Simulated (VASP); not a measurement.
A run of VASP 6.6.1 is set up as follows.

INCAR

```
PREC = Accurate
ENCUT = 600
EDIFF = 1E-6
ISMEAR = 0
SIGMA = 0.15
LREAL = F
LASPH = T
NELM = 120
ALGO = Normal
ISIF = 2
LWAVE = F
LCHARG = F
GGA = PS
NBANDS = 32
GGA_COMPAT = F
```

Contents of KPOINTS:

```
regular mesh
0
Gamma
  12 12 10
```

POSCAR

```
AlNi2
1.0
    3.9748989536      0.0000000000      0.0000000000
   -1.9874494768      3.4423634713      0.0000000000
    0.0000000000      0.0000000000      4.9060444288
Al Ni
2 4
Direct
    0.3333333333      0.6666666667      0.1925788628
    0.6666666667      0.3333333333      0.8074211372
    0.2679712640      0.5359425279      0.6875372664
    0.6666666667      0.3333333333      0.3124627336
    0.0000000000      0.0000000000      0.5000000000
    0.0000000000      0.0000000000      0.0000000000
```

Potentials or basis: VASP PAW PBE potentials, release 64 (Al, Ni).

The run is started by

```sh
$ cat potpaw_PBE.64/Al/POTCAR potpaw_PBE.64/Ni/POTCAR > POTCAR
$ mpirun -np 1 vasp_std > vasp.out
```

**Question.** Estimate the pressure.

**Answer.** 8.0 GPa.

**Question.** What does it give for the largest force?

**Answer.** 5.012 eV/Å.

**Question.** What does it give for the band gap on the k mesh?

**Answer.** Zero (bands 23 and 24 overlap by 4.08 eV).

Forces on the atoms (eV/Å):
```
Al   0.000  0.048  0.033
Al   0.000 -1.318  0.569
Ni   0.000  5.009  0.158
Ni   0.000 -0.003 -0.115
Ni   0.000 -3.229 -1.028
Ni   0.000 -0.507  0.384
```

Caveat: the cell differs from its parent crystal (atom 3 (Ni) moved by (-0.450, +0.000) A along y and z); the stress differs along the axes, from 4 to 12 GPa; the PAW data sets were made with another functional, which shifts forces and pressure a little. Spin polarisation is off, so any magnetic state and its effect on volume and gap are missing.

Timing: the PBEsol single point behind this (6 atoms in its input) needed 33 min of wall time on one MPI rank of Intel Xeon 8259CL. The host was shared, so the time is rough.
